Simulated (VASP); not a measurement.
# BP (F-43m) in VASP: vibrations by perturbation theory with LDA

Aim: the vibrations by perturbation theory of BP with LDA.

Everything below comes from runs of VASP 6.6.1. Logs are shortened: lines on timing, memory, paths and dates and some standing lists are left out, and cuts for length are marked.

## 1. The cell of the first run

Symmetry: F-43m, No. 216, cubic system. Conventional cell: a = 4.346 Å, b = 4.346 Å, c = 4.346 Å, α = 90.00°, β = 90.00°, γ = 90.00°. Within 2.5 Å of B (site symmetry -43m) lie 4 P at 1.88 Å. Within 2.5 Å of P (site symmetry -43m) lie 4 B at 1.88 Å.

## 2. Vibrations by perturbation theory, LDA

INCAR

```
PREC = Accurate
ENCUT = 500
EDIFF = 1E-8
ISMEAR = 0
SIGMA = 0.01
LREAL = F
LASPH = T
NELM = 120
ALGO = Normal
ISIF = 2
LWAVE = F
LCHARG = F
GGA = CA
IBRION = 8
NSW = 1
LEPSILON = T
GGA_COMPAT = F
```

KPOINTS

```
regular mesh
0
Gamma
  12 12 12
```

POSCAR

```
BP
1.0
    0.0000000000      2.1729089052      2.1729089052
    2.1729089052      0.0000000000      2.1729089052
    2.1729089052      2.1729089052      0.0000000000
B P
1 1
Direct
    0.0000000000      0.0000000000      0.0000000000
    0.2500000000      0.2500000000      0.2500000000
```

Potentials or basis: VASP PAW LDA potentials, release 64 (B, P).

The run is started by

```console
cat potpaw_LDA.64/B/POTCAR potpaw_LDA.64/P/POTCAR > POTCAR
mpirun -np 1 vasp_std > vasp.out
```

OUTCAR:

```text
PREC = Accurate
   ENCUT = 500
   EDIFF = 1E-8
   ISMEAR = 0
   LREAL = F
   LASPH = T
   NELM = 120
   ISIF = 2
   GGA = CA
   IBRION = 8
   NSW = 1
   LEPSILON = T

 ion  position               nearest neighbor table
   1  0.000  0.000  0.000-   2 1.88   2 1.88   2 1.88   2 1.88
   2  0.250  0.250  0.250-   1 1.88   1 1.88   1 1.88   1 1.88

  LATTYP: Found a face centered cubic cell.
 ALAT       =     4.3458178104

  Lattice vectors:

 A1 = (   0.0000000000,   2.1729089052,   2.1729089052)
 A2 = (   2.1729089052,   0.0000000000,   2.1729089052)
 A3 = (   2.1729089052,   2.1729089052,   0.0000000000)

Analysis of symmetry for initial positions (statically):
=====================================================================
 Subroutine PRICEL returns:
 Original cell was already a primitive cell.

 Routine SETGRP: Setting up the symmetry group for a
 face centered cubic supercell.

 Subroutine GETGRP returns: Found 24 space group operations
 (whereof 24 operations were pure point group operations)
 out of a pool of 48 trial point group operations.

The static configuration has the point symmetry T_d .

Analysis of symmetry for dynamics (positions and initial velocities):
=====================================================================
 Subroutine PRICEL returns:
 Original cell was already a primitive cell.

 Routine SETGRP: Setting up the symmetry group for a
 face centered cubic supercell.

 Subroutine GETGRP returns: Found 24 space group operations
 (whereof 24 operations were pure point group operations)
 out of a pool of 48 trial point group operations.

The dynamic configuration has the point symmetry T_d .

 Subroutine INISYM returns: Found 24 space group operations
 (whereof 24 operations are pure point group operations),
 and found     1 'primitive' translations

----------------------------------------------------------------------------------------
[... 495 lines left out ...]
     0.00000-12.35836 -0.00027

 MACROSCOPIC STATIC DIELECTRIC TENSOR (including local field effects in DFT)
 ------------------------------------------------------
           9.207286    -0.000000     0.000000
           0.000000     9.207286     0.000000
          -0.000000    -0.000000     9.207286
 ------------------------------------------------------

 PIEZOELECTRIC TENSOR (including local field effects)  for field in x, y, z        (e  Angst)
          XX          YY          ZZ          XY          YZ          ZX
  --------------------------------------------------------------------------------
  x    -0.00000    -0.00000     0.00000     0.00000     0.43455     0.00000
  y     0.00000     0.00000     0.00000     0.00000     0.00000     0.43455
  z     0.00000     0.00000    -0.00000     0.43455     0.00000     0.00000

 PIEZOELECTRIC TENSOR (including local field effects)  for field in x, y, z        (C/m^2)
          XX          YY          ZZ          XY          YZ          ZX
  --------------------------------------------------------------------------------
  x    -0.00000    -0.00000     0.00000     0.00000     0.33931     0.00000
  y     0.00000     0.00000     0.00000     0.00000     0.00000     0.33931
  z     0.00000     0.00000    -0.00000     0.33931     0.00000     0.00000

 BORN EFFECTIVE CHARGES (including local field effects) (in |e|, cummulative output)
 ---------------------------------------------------------------------------------
 ion    1
    1    -0.94631     0.00000     0.00000
    2    -0.00000    -0.94631     0.00000
    3    -0.00000    -0.00000    -0.94631
 ion    2
    1     0.94631    -0.00000    -0.00000
    2     0.00000     0.94631    -0.00000
    3     0.00000     0.00000     0.94631

 INTERNAL STRAIN TENSOR FOR ION    2 for displacements in x,y,z  (eV/Angst):
          X           Y           Z          XY          YZ          ZX
  --------------------------------------------------------------------------------
  x    -0.00000     0.00000     0.00000     0.00000   -12.35836     0.00000
  y    -0.00000     0.00000    -0.00000     0.00000     0.00000   -12.35836
  z     0.00000     0.00000    -0.00000   -12.35836     0.00000     0.00000

 SECOND DERIVATIVES (NOT SYMMETRIZED)
 ------------------------------------
               1X          1Y          1Z          2X          2Y          2Z
  1X   -24.032432    0.000000    0.000000   24.032432    0.000000    0.000000
  1Y     0.000000  -24.032432    0.000000    0.000000   24.032432    0.000000
  1Z     0.000000    0.000000  -24.032432    0.000000    0.000000   24.032432
  2X    24.031822    0.000000    0.000000  -24.031822    0.000000    0.000000
  2Y     0.000000   24.031822    0.000000    0.000000  -24.031822    0.000000
  2Z     0.000000    0.000000   24.031822    0.000000    0.000000  -24.031822

 Eigenvectors and eigenvalues of the dynamical matrix
 ----------------------------------------------------

   1 f  =   27.072402 THz   170.100917 2PiTHz  903.038118 cm-1   111.962407 meV
             X         Y         Z           dx          dy          dz
      0.000000  0.000000  0.000000     0.000000    0.860974    0.000000
      1.086454  1.086454  1.086454     0.000000   -0.508650    0.000000
[... 21 lines left out ...]
   6 f/i=    0.000151 THz     0.000947 2PiTHz    0.005027 cm-1     0.000623 meV
             X         Y         Z           dx          dy          dz
      0.000000  0.000000  0.000000     0.000000    0.000000   -0.508650
      1.086454  1.086454  1.086454     0.000000    0.000000   -0.860974

--------------------------------------------------------------------------------------------------------

 MACROSCOPIC STATIC DIELECTRIC TENSOR IONIC CONTRIBUTION
 ------------------------------------------------------
           0.328617     0.000000     0.000000
           0.000000     0.328617    -0.000000
           0.000000    -0.000000     0.328617
 ------------------------------------------------------

 ELASTIC MODULI CONTR FROM IONIC RELAXATION (kBar)
 Direction    XX          YY          ZZ          XY          YZ          ZX
 --------------------------------------------------------------------------------
 XX          -0.0000      0.0000      0.0000      0.0000     -0.0000     -0.0000
 YY           0.0000     -0.0000      0.0000      0.0000      0.0000     -0.0000
 ZZ           0.0000      0.0000     -0.0000     -0.0000      0.0000     -0.0000
 XY           0.0000      0.0000     -0.0000   -515.7709     -0.0000      0.0000
 YZ          -0.0000      0.0000      0.0000     -0.0000   -515.7709     -0.0000
 ZX          -0.0000     -0.0000     -0.0000      0.0000     -0.0000   -515.7709
 --------------------------------------------------------------------------------

 PIEZOELECTRIC TENSOR IONIC CONTR  for field in x, y, z        (C/m^2)
          XX          YY          ZZ          XY          YZ          ZX
  --------------------------------------------------------------------------------
  x    -0.00000     0.00000     0.00000    -0.00000    -0.38739    -0.00000
  y    -0.00000    -0.00000    -0.00000     0.00000    -0.00000    -0.38739
  z     0.00000     0.00000    -0.00000    -0.38739    -0.00000     0.00000
```

OSZICAR:

```text
N       E                     dE             d eps       ncg     rms          rms(c)
DAV:   1     0.721088024077E+01    0.72109E+01   -0.41688E+03  1168   0.889E+02
DAV:   2    -0.152356649709E+02   -0.22447E+02   -0.21195E+02  1848   0.113E+02
DAV:   3    -0.154330047043E+02   -0.19734E+00   -0.19734E+00  1384   0.140E+01
DAV:   4    -0.154334096927E+02   -0.40499E-03   -0.40499E-03  1864   0.625E-01
[... 144 lines left out ...]
RMM:   6    -0.409155096450E-01    0.35710E-05   -0.16418E-06  7526   0.123E-03    0.309E-03
RMM:   7    -0.409161834470E-01   -0.67380E-06   -0.81480E-07  7592   0.684E-04    0.165E-04
RMM:   8    -0.409152559067E-01    0.92754E-06   -0.25836E-07  7673   0.169E-04    0.940E-05
RMM:   9    -0.409149715310E-01    0.28438E-06   -0.71406E-08  7888   0.604E-05    0.123E-05
RMM:  10    -0.409149641580E-01    0.73730E-08   -0.19174E-08  7905   0.947E-06    0.857E-06
 Linear response finished
```

Wall time 2.9 min (1 thread of Intel Xeon 8481C, shared host); peak memory 0.23 GiB.

What came out:

| Quantity | Value |
| --- | --- |
| Electronic dielectric tensor (diagonal) | 9.21 |
| Born charges (mean of the diagonal) | B -0.95; P +0.95 e |
| Highest phonon frequency at Γ, LO-TO splitting left out | 903 cm⁻¹ |

Phonon frequencies in cm⁻¹ (negative: imaginary):
| q point | frequencies |
| --- | --- |
| (0.000, 0.000, 0.000) | 0 0 0 903 903 903 |

Electronic dielectric tensor:
```
9.21 0.00 0.00
0.00 9.21 0.00
0.00 0.00 9.21
```

Born effective charge tensors (e):
atom 1, B
```
-0.95  0.00  0.00
 0.00 -0.95  0.00
 0.00  0.00 -0.95
```
atom 2, P
```
0.95 0.00 0.00
0.00 0.95 0.00
0.00 0.00 0.95
```

Caveat: the cell stands under pressure or tension, which shifts response properties.
